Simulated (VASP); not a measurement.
Write the native input for VASP 6.6.1 that does the following.

```
Task                   : single point
Functional             : r2SCAN
Potentials or basis    : VASP PAW PBE potentials, release 64 (Al, Co)
Cutoff                 : 580 eV
k mesh                 : 3 × 3 × 3
Occupations            : methfessel-paxton, width 0.1 eV
Spin                   : no spin polarisation
Dipole correction      : no
Further INCAR settings : ALGO = Normal; EDIFF = 1e-06; NBANDS = 56
```

The system is Al8Co7 (a cell with a defect).

```xyz
15
Lattice="5.7031 0.0000 0.0000 0.0000 5.7031 0.0000 0.0000 0.0000 5.7031" Properties=species:S:1:pos:R:3 pbc="T T T"
Al    0.0076    0.0068    0.0005
Al    0.0080    0.0070    2.8805
Al    0.0080    2.8300    0.0003
Al    0.0078    2.8303    2.8802
Al    2.8308    0.0072    0.0001
Al    2.8313    0.0066    2.8801
Al    2.8312    2.8303    0.0005
Al    2.8310    2.8300    2.8803
Co    1.4194    1.4186    1.4403
Co    1.4194    4.2702    1.4401
Co    1.4196    4.2702    4.2918
Co    4.2710    1.4185    1.4402
Co    4.2711    1.4185    4.2918
Co    4.2709    4.2701    1.4402
Co    4.2711    4.2699    4.2920
```

One way to write it, as run:

POSCAR

```
Al8Co7
1.0
    5.7030923100      0.0000000000      0.0000000000
    0.0000000000      5.7030923100      0.0000000000
    0.0000000000      0.0000000000      5.7030923100
Al Co
8 7
Direct
    0.0013377500      0.0011868000      0.0000852600
    0.0013956600      0.0012203500      0.5050755200
    0.0014058500      0.4962271300      0.0000441300
    0.0013651800      0.4962737800      0.5050159400
    0.4963661000      0.0012621700      0.0000244100
    0.4964579300      0.0011639500      0.5050039400
    0.4964320300      0.4962719700      0.0000901700
    0.4963905700      0.4962250800      0.5050453000
    0.2488817000      0.2487384200      0.2525494200
    0.2488781700      0.7487558900      0.2525095300
    0.2489178700      0.7487565800      0.7525403000
    0.7488915600      0.2487304900      0.2525210900
    0.7489008500      0.2487163300      0.7525459600
    0.7488823200      0.7487297300      0.2525285700
    0.7489171900      0.7487027300      0.7525756500
```

INCAR.step1

```
SYSTEM = Al8Co7
PREC = Accurate
ENCUT = 580
ISMEAR = 1
SIGMA = 0.1
LREAL = .False.
LASPH = .True.
NELM = 120
NBANDS = 56
GGA = PE
ALGO = Normal
EDIFF = 1E-5
LWAVE = .True.
LCHARG = .False.
GGA_COMPAT = .False.
```

INCAR.step2

```
SYSTEM = Al8Co7
PREC = Accurate
ENCUT = 580
EDIFF = 1E-6
ISMEAR = 1
SIGMA = 0.1
LREAL = .False.
LASPH = .True.
NELM = 120
ALGO = Normal
ISIF = 2
LWAVE = .False.
LCHARG = .False.
METAGGA = R2SCAN
LMIXTAU = .True.
NBANDS = 56
ISTART = 1
GGA_COMPAT = .False.
```

KPOINTS

```
Automatic mesh
0
Gamma
  3 3 3
  0 0 0
```

Potentials or basis: VASP PAW PBE potentials, release 64 (Al, Co).

Command:

```console
$ cat potpaw_PBE.64/Al/POTCAR potpaw_PBE.64/Co/POTCAR > POTCAR
$ cp INCAR.step1 INCAR
$ mpirun -np 1 vasp_std > vasp.out
$ cp INCAR.step2 INCAR
$ mpirun -np 1 vasp_std > vasp.out
```

It gave:

The pressure is -6.7 GPa and the largest force is 0.106 eV/Å. The band gap on the k mesh is zero (an odd number of electrons rules out a gap without spin polarisation).

Caveat: the k points lie up to 0.37 Å⁻¹ apart, too coarse for converged energies and pressures of a metal; the PAW data sets were made with another functional, which shifts forces and pressure a little; the run has no spin polarisation.

Run time: 21 min on 1 thread of Oxide Virtual Turin-like Processor, on a shared host, peak memory 0.39 GiB.
